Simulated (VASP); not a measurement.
# LaAl3N2 in VASP: further runs

LaAl3N2 is run at these levels: PBE; tasks: single point.

Everything below comes from runs of VASP 6.6.1. Logs are shortened: lines on timing, memory, paths and dates and some standing lists are left out, and cuts for length are marked.

**1. The cell of the first run**

It takes space group C2/m (No. 12, monoclinic). Conventional cell: a = 5.370 Å, b = 9.298 Å, c = 3.370 Å, α = 90.00°, β = 90.28°, γ = 90.00°. La (site symmetry 2/m) has 6 N at 3.10 Å and 12 Al at 3.16 to 3.18 Å and 2 La at 3.37 Å within 4.1 Å. Al (site symmetry -1) has 4 N at 2.28 to 2.29 Å and 4 Al at 2.68 to 2.69 Å within 3.0 Å. Al (site symmetry 2/m) has 4 N at 2.29 Å and 4 Al at 2.68 Å within 3.0 Å. Within 3.2 Å of N (site symmetry 2) lie 6 Al at 2.28 to 2.29 Å and 3 La at 3.10 Å and 3 N at 3.10 to 3.11 Å.

The cell was generated, and may not be a known phase.

**2. Single point, PBE**

The input, INCAR:

```
SYSTEM = LaAl3N2
ALGO = Normal ; EDIFF = 1E-6
ENCUT = 600 ; GGA = PE
GGA_COMPAT = .False. ; ISIF = 2
ISMEAR = 0 ; LASPH = .True.
LCHARG = .False. ; LMAXMIX = 6
LREAL = .False. ; LWAVE = .False.
NBANDS = 24 ; NELM = 200
PREC = Accurate ; SIGMA = 0.2
```

The input, KPOINTS:

```
k-points
0
Gamma
  3 3 5
  0 0 0
```

The input, POSCAR:

```
LaAl3N2
1.0
    2.6850465684     -4.6489147737      0.0200369533
    2.6850465684      4.6489147737      0.0200369533
   -0.0415058313      0.0000000000      3.3700288793
La Al N
1 3 2
Direct
    0.0000000000      0.0000000000      0.0000000000
    0.0000000000      0.5000000000      0.5000000000
    0.5000000000      0.0000000000      0.5000000000
    0.5000000000      0.5000000000      0.5000000000
    0.6669988139      0.3330011861      0.0000000000
    0.3330011861      0.6669988139      0.0000000000
```

Potentials or basis: VASP PAW PBE potentials, release 64 (La, Al, N).

Launch:

```bash
cat potpaw_PBE.64/La/POTCAR potpaw_PBE.64/Al/POTCAR potpaw_PBE.64/N/POTCAR > POTCAR
mpirun -np 1 vasp_std > vasp.out
```

OUTCAR:

```text
SYSTEM = LaAl3N2
   EDIFF = 1E-6
   ENCUT = 600
   GGA = PE
   ISIF = 2
   ISMEAR = 0
   LASPH = .True.
   LREAL = .False.
   NELM = 200
   PREC = Accurate

 ion  position               nearest neighbor table
   1  0.000  0.000  0.000-   4 3.16   4 3.16   2 3.17   2 3.17   3 3.17   3 3.17   2 3.17   3 3.17
                             3 3.17   2 3.17   4 3.18   4 3.18
   2  0.000  0.500  0.500-   6 2.28   5 2.28   5 2.29   6 2.29   4 2.68   4 2.68   3 2.69   3 2.69
                             1 3.17   1 3.17   1 3.17   1 3.17
   3  0.500  0.000  0.500-   5 2.28   6 2.28   5 2.29   6 2.29   4 2.68   4 2.68   2 2.69   2 2.69
                             1 3.17   1 3.17   1 3.17   1 3.17
   4  0.500  0.500  0.500-   5 2.29   6 2.29   5 2.29   6 2.29   2 2.68   3 2.68   3 2.68   2 2.68
                             1 3.16   1 3.16   1 3.18   1 3.18
   5  0.667  0.333  0.000-   2 2.28   3 2.28   4 2.29   4 2.29   3 2.29   2 2.29
   6  0.333  0.667  0.000-   3 2.28   2 2.28   4 2.29   4 2.29   3 2.29   2 2.29

  LATTYP: Found a base centered monoclinic cell.
 ALAT       =     5.3702426589
 B/A-ratio  =     1.7313611578
 C/A-ratio  =     0.6275851353
 COS(beta)  =    -0.0048532386

  Lattice vectors:

 A1 = (   2.6850465684,  -4.6489147737,   0.0200369533)
 A2 = (   2.6850465684,   4.6489147737,   0.0200369533)
 A3 = (  -0.0415058313,   0.0000000000,   3.3700288793)

Analysis of symmetry for initial positions (statically):
=====================================================================
 Subroutine PRICEL returns:
 Original cell was already a primitive cell.

 Routine SETGRP: Setting up the symmetry group for a
 base centered monoclinic supercell.

 Subroutine GETGRP returns: Found  4 space group operations
 (whereof  4 operations were pure point group operations)
 out of a pool of  4 trial point group operations.

The static configuration has the point symmetry C_2h.

Analysis of symmetry for dynamics (positions and initial velocities):
=====================================================================
 Subroutine PRICEL returns:
 Original cell was already a primitive cell.

 Routine SETGRP: Setting up the symmetry group for a
 base centered monoclinic supercell.

 Subroutine GETGRP returns: Found  4 space group operations
 (whereof  4 operations were pure point group operations)
 out of a pool of  4 trial point group operations.

The dynamic configuration has the point symmetry C_2h.

 Subroutine INISYM returns: Found  4 space group operations
 (whereof  4 operations are pure point group operations),
 and found     1 'primitive' translations

----------------------------------------------------------------------------------------

                                     Primitive cell

  volume of cell :      84.1409

  direct lattice vectors                    reciprocal lattice vectors
     2.685046568 -4.648914774  0.020036953     0.186199396 -0.107551982  0.002293262
     2.685046568  4.648914774  0.020036953     0.186199396  0.107551982  0.002293262
    -0.041505831  0.000000000  3.370028879    -0.002214146  0.000000000  0.296706092

  length of vectors
     5.368639039  5.368639039  3.370284466     0.215041631  0.215041631  0.296714354

  position of ions in fractional coordinates (direct lattice)
     0.000000000  0.000000000  0.000000000
     0.000000000  0.500000000  0.500000000
     0.500000000  0.000000000  0.500000000
     0.500000000  0.500000000  0.500000000
     0.666998814  0.333001186  0.000000000
     0.333001186  0.666998814  0.000000000

  ion indices of the primitive-cell ions
   primitive index   ion index
                 1           1
                 2           2
                 3           3
                 4           4
                 5           5
                 6           6

----------------------------------------------------------------------------------------

 KPOINTS: k-points

Automatic generation of k-mesh.
 Grid dimensions read from file:
 generate k-points for:    3    3    5

 Generating k-lattice:

  Cartesian coordinates                     Fractional coordinates (reciprocal lattice)
     0.062066465 -0.035850661  0.000764421     0.333333333 -0.000000000  0.000000000
     0.062066465  0.035850661  0.000764421    -0.000000000  0.333333333  0.000000000
    -0.000442829  0.000000000  0.059341218    -0.000000000 -0.000000000  0.200000000

  Length of vectors
     0.071680544  0.071680544  0.059342871

  Shift w.r.t. Gamma in fractional coordinates (k-lattice)
     0.000000000  0.000000000  0.000000000

 Subroutine IBZKPT returns following result:
 ===========================================

 Found     16 irreducible k-points:

 Following reciprocal coordinates:
            Coordinates               Weight
  0.000000  0.000000  0.000000      1.000000
  0.333333 -0.000000  0.000000      4.000000
  0.333333  0.333333  0.000000      2.000000
 -0.333333  0.333333  0.000000      2.000000
  0.000000  0.000000  0.200000      2.000000
  0.333333 -0.000000  0.200000      4.000000
[... 8 lines left out ...]
 -0.333333  0.333333  0.400000      4.000000
 -0.333333 -0.333333  0.400000      2.000000
   k-points           NKPTS =     16   k-points in BZ     NKDIM =     16   number of bands    NBANDS=     24
   number of dos      NEDOS =    301   number of ions     NIONS =      6
   total plane-waves  NPLWV =  64512
   dimension x,y,z NGX =    48 NGY =   48 NGZ =   28
   dimension x,y,z NGXF=    96 NGYF=   96 NGZF=   56
   ions per type =               1   3   2
   NGX,Y,Z   is equivalent  to a cutoff of  14.86, 14.86, 13.81 a.u.
   NGXF,Y,Z  is equivalent  to a cutoff of  29.73, 29.73, 27.62 a.u.
 SYSTEM =  LaAl3N2
   PREC   = accura    normal or accurate (medium, high low for compatibility)
   ISTART =      0    job   : 0-new  1-cont  2-samecut
   ICHARG =      2    charge: 1-file 2-atom 10-const
   ISPIN  =      1    spin polarized calculation?
   LNONCOLLINEAR =      F non collinear calculations
   LSORBIT =      F    spin-orbit coupling
   LASPH  =      T    aspherical Exc in radial PAW
   ENCUT  =  600.0 eV  44.10 Ry    6.64 a.u.  10.72 10.72  6.73*2*pi/ulx,y,z
   NELM   =    200;   NELMIN=  2; NELMDL= -5     # of ELM steps
   EDIFF  = 0.1E-05   stopping-criterion for ELM
   LREAL  =      F    real-space projection
   EDIFFG = 0.1E-04   stopping-criterion for IOM
   NSW    =      0    number of steps for IOM
   IBRION =     -1    ionic relax: 0-MD 1-quasi-New 2-CG
   NFREE  =      0    steps in history (QN), initial steepest desc. (CG)
   ISIF   =      2    stress and relaxation
   ISYM   =      2    0-nonsym 1-usesym 2-fastsym
   POTIM  = 0.5000    time-step for ionic-motion
   TEBEG  =    0.0;   TEEND  =   0.0 temperature during run
   PSTRESS=    0.0 pullay stress
   NELECT =      30.0000    total number of electrons
   NUPDOWN=      -1.0000    fix difference up-down
   EMIN   =  10.00;   EMAX   =-10.00  energy-range for DOS
   EFERMI =   0.00;   METHOD = LEGACY
   ISMEAR =     0;   SIGMA  =   0.20  broadening in eV -4-tet -1-fermi 0-gaus
   EFERMI_NEDOS =   21; number of points for ismear=-14 and -15
   IALGO  =     38    algorithm
   IMIX   =      4    mixing-type and parameters
     AMIX     =   0.40;   BMIX     =  1.00
     AMIX_MAG =   1.60;   BMIX_MAG =  1.00
  volume/ion in A,a.u.               =      14.02        94.64
  Fermi-wavevector in a.u.,A,eV,Ry     =   1.160859  2.193706 18.335135  1.347594
  Thomas-Fermi vector in A             =   2.297437
   LORBIT       =      0    0 simple, 1 ext, 2 COOP (PROOUT), +10 PAW based schemes
   GGA     = PE    functional components
   LHFCALC =     F    Hartree Fock is set to
   AEXX    =    0.0000 exact exchange contribution
   IVDW    =     0    specifies the selected vdW correction
   LEPSILON=     F    determine dielectric tensor
   LRPA    =     F    only Hartree local field effects (RPA)
 non-spin polarized calculation
 Gauss-broadening in eV      SIGMA  =   0.20
  energy-cutoff  :      600.00
  volume of cell :       84.14
 maximum number of plane-waves:      2824
 NGX is ok and might be reduce to    48

 number of electron      29.9999997 magnetization

 Free energy of the ion-electron system (eV)
  ---------------------------------------------------
  ext. energy  EPLUGINS =         0.00000000
  ---------------------------------------------------
  free energy    TOTEN  =       -34.00121122 eV

  energy without entropy =      -33.96684743  energy(sigma->0) =      -33.98402932

 E-fermi :   9.6689     XC(G=0): -11.0467

 val. band max:        9.5386848179   @ k =   0.3333  -0.0000   0.4000
 cond. band min:       9.7533319452   @ k =   0.3333   0.3333   0.2000
 fundamental gap:      0.2146471273
 Fermi energy:         9.6689404436

 k-point     1 :       0.0000    0.0000    0.0000
  band No.  band energies     occupation
      1     -22.6841      2.00000
      2      -6.7783      2.00000
      3      -6.7777      2.00000
      4      -6.2621      2.00000
      5      -5.5176      2.00000
      6      -4.8400      2.00000
[... 16 lines left out ...]
     23      12.3694      0.00000
     24      12.6711      0.00000

 k-point     2 :       0.3333   -0.0000    0.0000
  band No.  band energies     occupation
      1     -22.6811      2.00000
      2      -7.3306      2.00000
      3      -6.8121      2.00000
      4      -5.5131      2.00000
      5      -5.4640      2.00000
      6      -5.0627      2.00000
[... 16 lines left out ...]
     23      12.3741      0.00000
     24      12.5477      0.00000

 k-point     3 :       0.3333    0.3333    0.0000
  band No.  band energies     occupation
      1     -22.6797      2.00000
      2      -7.2056      2.00000
      3      -7.2016      2.00000
      4      -5.5108      2.00000
      5      -5.1010      2.00000
      6      -5.1001      2.00000
[... 16 lines left out ...]
     23      12.4278      0.00000
     24      12.4861      0.00000
[... 298 lines left out ...]
 k-point    15 :      -0.3333    0.3333    0.4000
  band No.  band energies     occupation
      1     -22.4885      2.00000
      2      -7.1926      2.00000
      3      -6.8527      2.00000
      4      -6.5222      2.00000
      5      -4.8325      2.00000
      6      -4.5168      2.00000
[... 16 lines left out ...]
     23      12.7015      0.00000
     24      12.9183      0.00000

 k-point    16 :      -0.3333   -0.3333    0.4000
  band No.  band energies     occupation
      1     -22.4875      2.00000
      2      -7.1754      2.00000
      3      -6.7746      2.00000
      4      -6.7731      2.00000
      5      -4.5700      2.00000
      6      -4.5695      2.00000
[... 16 lines left out ...]
     23      12.6778      0.00000
     24      12.6795      0.00000

------------------------ aborting loop because EDIFF is reached ----------------------------------------

  FORCE on cell =-STRESS in cart. coord.  units (eV):
  Direction    XX          YY          ZZ          XY          YZ          ZX
  --------------------------------------------------------------------------------------
  -------------------------------------------------------------------------------------
  Total       -0.2353936     -0.2578990     -0.0095986      0.0000000      0.0000000      0.1278469
  in kB       -4.4822735     -4.9108121     -0.1827723      0.0000000      0.0000000      2.4344099
  external PRESSURE =      -3.1919527 kB  Pullay stress =       0.0000000 kB

 VOLUME and BASIS-vectors are now :
 -----------------------------------------------------------------------------
  energy-cutoff  :      600.00
  volume of cell :       84.14
      direct lattice vectors                 reciprocal lattice vectors
     2.685046568 -4.648914774  0.020036953     0.186199396 -0.107551982  0.002293262
     2.685046568  4.648914774  0.020036953     0.186199396  0.107551982  0.002293262
    -0.041505831  0.000000000  3.370028879    -0.002214146  0.000000000  0.296706092

 POSITION                                       TOTAL-FORCE (eV/Angst)
 -----------------------------------------------------------------------------------
      0.00000      0.00000      0.00000         0.000000      0.000000      0.000000
      1.32177      2.32446      1.69503         0.000000      0.000000      0.000000
      1.32177     -2.32446      1.69503         0.000000      0.000000      0.000000
      2.66429      0.00000      1.70505         0.000000     -0.000000      0.000000
      2.68505     -1.55273      0.02004         0.000000      0.005647      0.000000
      2.68505      1.55273      0.02004        -0.000000     -0.005647     -0.000000
 -----------------------------------------------------------------------------------
    total drift:                                0.000000     -0.000000      0.000000

  FREE ENERGIE OF THE ION-ELECTRON SYSTEM (eV)
  ---------------------------------------------------
  free  energy   TOTEN  =       -34.0012112195 eV

  energy  without entropy=      -33.9668474270  energy(sigma->0) =      -33.98402932
```

Wall time 48 s (1 thread of Intel Xeon 8481C, shared host); peak memory 0.27 GiB.

Results:

* Free energy: -34.0012 eV
* Pressure: -0.3 GPa
* Largest force: 0.006 eV/Å
* Band gap on the k mesh: zero (bands 15 and 16 overlap by 1.84 eV)

Forces on the atoms (eV/Å):
```
La   0.000  0.000  0.000
Al   0.000  0.000  0.000
Al   0.000  0.000  0.000
Al   0.000  0.000  0.000
N    0.000  0.006  0.000
N    0.000 -0.006  0.000
```

Stress tensor (GPa, compression positive):
```
-0.45  0.00  0.24
 0.00 -0.49  0.00
 0.24  0.00 -0.02
```

Levels at points of the mesh, in eV from the Fermi level:
| k point | band 13 | band 14 | band 15 | band 16 | band 17 | band 18 |
| --- | --- | --- | --- | --- | --- | --- |
| (0.00, 0.00, 0.00) | -3.24 | 0.56 | 0.81 | 0.99 | 1.00 | 2.39 |

Caveat: the k points lie up to 0.45 Å⁻¹ apart, too coarse for converged energies and pressures of a metal; spin-orbit coupling is left out, which moves the levels of the heavy elements.

**3. Single point, PBE**

This run uses another cell than the first one, of 34.01 Å³/atom.

The input, INCAR:

```
ALGO = Normal ; EDIFF = 1E-6
ENCUT = 600 ; GGA = PE
GGA_COMPAT = F ; ISIF = 2
ISMEAR = 0 ; LASPH = T
LCHARG = F ; LMAXMIX = 6
LREAL = F ; LWAVE = F
NBANDS = 24 ; NELM = 200
PREC = Accurate ; SIGMA = 0.2
```

The input, KPOINTS:

```
k-points
0
Gamma
  4 4 3
```

The input, POSCAR:

```
LaAl3N2
1.0
    6.0673639156      0.0000000040      0.0000000000
   -3.0336819612      5.2544912829      0.0000000000
    0.0000000000      0.0000000000      6.3999152540
La Al N
1 3 2
Direct
    0.0000000000      0.0000000000      0.5000000000
    0.4999999889      0.0000000000      0.5000000000
    0.0000000000      0.4999999889      0.5000000000
    0.5000000111      0.5000000111      0.5000000000
    0.0000000000      0.0000000000      0.9120721803
    0.0000000000      0.0000000000      0.0879278197
```

Potentials or basis: VASP PAW PBE potentials, release 64 (La, Al, N).

Launch:

```bash
cat potpaw_PBE.64/La/POTCAR potpaw_PBE.64/Al/POTCAR potpaw_PBE.64/N/POTCAR > POTCAR
mpirun -np 1 vasp_std > vasp.out
```

Run time: 61 s. Hardware: 1 thread of Intel Xeon 8481C, shared host; peak memory 0.38 GiB.

Results (log left out):

| Quantity | Value |
| --- | --- |
| Free energy | -30.5859 eV |
| Pressure | 0.4 GPa |
| Largest force | 1.199 eV/Å |
| Band gap on the k mesh | zero (bands 15 and 16 overlap by 0.53 eV) |

Forces on the atoms (eV/Å):
```
La   0.000  0.000  0.000
Al   0.000  0.000  0.000
Al   0.000  0.000  0.000
Al   0.000  0.000  0.000
N    0.000  0.000 -1.199
N    0.000  0.000  1.199
```

Stress tensor (GPa, compression positive):
```
0.14 0.00 0.00
0.00 0.14 0.00
0.00 0.00 0.99
```

Levels at points of the mesh, in eV from the Fermi level:
| k point | band 13 | band 14 | band 15 | band 16 | band 17 | band 18 |
| --- | --- | --- | --- | --- | --- | --- |
| (0.00, 0.00, 0.00) | -1.87 | -0.31 | 0.21 | 0.21 | 0.62 | 0.62 |
| (0.50, 0.00, 0.00) | -1.67 | -0.86 | -0.31 | 0.00 | 1.07 | 1.97 |

Caveat: the standard files for N, O and F lose accuracy on very short bonds; spin-orbit coupling is left out, which moves the levels of the heavy elements; forces of over 1 eV/Å act on the atoms, so gaps and moduli don't describe the material at rest.

The gap in the log of VASP goes by the Fermi energy; the results here count the filled bands.